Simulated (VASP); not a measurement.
MoSeS, 3 atoms in the cell. The cell holds a sheet with vacuum, 3 atoms: a = 3.185 Å, b = 3.185 Å, c = 30.200 Å, α = 90.00°, β = 90.00°, γ = 120.00°. 

- Program: VASP 6.6.1
- Task: single point
- Functional: PBEsol
- Dispersion: D4
- Potentials or basis: VASP PAW PBE potentials, release 64 (S, Mo_sv, Se)
- Cutoff: 400 eV
- k mesh: 12 × 12 × 1
- Occupations: gaussian, width 0.03 eV
- Spin: no spin polarisation
- Dipole correction: yes
- Further INCAR settings: ALGO = Normal; EDIFF = 1e-06; NBANDS = 20; NELMDL = -8

Potentials or basis: VASP PAW PBE potentials, release 64 (S, Mo_sv, Se).

Run with:

```console
$ cat potpaw_PBE.64/S/POTCAR potpaw_PBE.64/Mo_sv/POTCAR potpaw_PBE.64/Se/POTCAR > POTCAR
$ mpirun -np 1 vasp_std > vasp.out
```

Hardware: 1 thread of Intel Xeon 8481C, on a shared host.

Estimate the wall time of this run.

Run time: 2.5 min on 1 thread of Intel Xeon 8481C (shared host), peak memory 0.34 GiB. Counts: scf iterations 27, k points 19.
